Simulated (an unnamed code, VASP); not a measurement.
**WSe2 in VASP and in the unnamed code**

File INCAR:

```
  PREC = Accurate
  ENCUT = 520
  EDIFF = 1E-6
  ISMEAR = 0
  SIGMA = 0.05
  LREAL = F
  LASPH = T
  NELM = 80
  ALGO = Normal
  ISIF = 2
  LWAVE = F
  LCHARG = F
  GGA = PE
  IVDW = 12
  NBANDS = 35
```

Contents of KPOINTS:

```
Automatic mesh
0
Gamma
  12 12 2
```

POSCAR

```
WSe2
1.0
    3.2790275604      0.0000000000      0.0000000000
   -1.6395137802      2.8397211670      0.0000000000
    0.0000000000      0.0000000000     12.7886113462
W Se
2 4
Direct
    0.4353777704      0.7413683792      0.2500000000
    0.5646222296      0.2586316208      0.7500000000
    0.2318561410      0.5923802061      0.6182912225
    0.7681438590      0.4076197939      0.1182912225
    0.2318561410      0.5923802061      0.8817087775
    0.7681438590      0.4076197939      0.3817087775
```

Input for the unnamed code:

```yaml
crystal:
  lattice:
    - [3.2790275604, 0.0, 0.0]
    - [-1.6395137802, 2.839721167, 0.0]
    - [0.0, 0.0, 12.7886113462]
  atoms:
    - { symbol: W, position: [0.4353777704, 0.7413683792, 0.25] }
    - { symbol: W, position: [0.5646222296, 0.2586316208, 0.75] }
    - { symbol: Se, position: [0.231856141, 0.5923802061, 0.6182912225] }
    - { symbol: Se, position: [0.768143859, 0.4076197939, 0.1182912225] }
    - { symbol: Se, position: [0.231856141, 0.5923802061, 0.8817087775] }
    - { symbol: Se, position: [0.768143859, 0.4076197939, 0.3817087775] }
basis:
  ecutwfc: 420
kpoints:
  mp_grid: { grid: [12, 12, 2] }
hamiltonian:
  xc: pbe
  dispersion: d3bj
scf:
  occupations: { method: gaussian, width: 0.05 }
output:
  forces: true
  stress: true
  eigenvalues: true
```

Change from the starting cell: mode 4 (26.4 1/cm) frozen in, largest displacement -0.300 Å.

Alike in both runs: task single point; functional PBE; dispersion D3(BJ); k mesh 12 × 12 × 2; occupations gaussian, width 0.05 eV; no spin polarisation.

```csv
,VASP,unnamed code
version,VASP 6.6.1,unnamed code
potentials or method,"VASP PAW PBE potentials, release 64 (W_sv, Se)","scalar-relativistic, plane waves, PAW"
plane-wave cutoff (eV),520,420
valence electrons in the cell,52,92
```

```csv
,VASP,unnamed code,unnamed code less VASP
gap on the k mesh at the Fermi level (eV),0.84,0.84,+0.005
least direct gap on the mesh (eV),1.58,1.59,+0.003
pressure (GPa),0.8,0.4,-0.33
"traceless stress, the component that is largest in VASP (GPa)",0.71,0.63,-0.083
rms of the force components (eV/Å),0.066,0.077,+0.0114
```

Atom by atom the forces differ by 0.023 eV/Å (rms over components). VASP's potentials hold 52 valence electrons a cell and the unnamed code's 92, so a difference there can come from the potentials and not from the codes.

Spin-orbit coupling is off throughout.

Cost of the runs:

- unnamed code: 24 s of wall time on 2 threads of an Intel Xeon at 2.7 GHz, started by `dft run input.yaml --threads 2 --pin off --max-ram 5120MiB --backend cpu --events-out ev --progress --plain --runs-dir out`.

Each time is that of a single run on a shared host, so it is rough. A time includes anything else that the run computed. The unnamed code was a development build. These times show the scale of the cost.
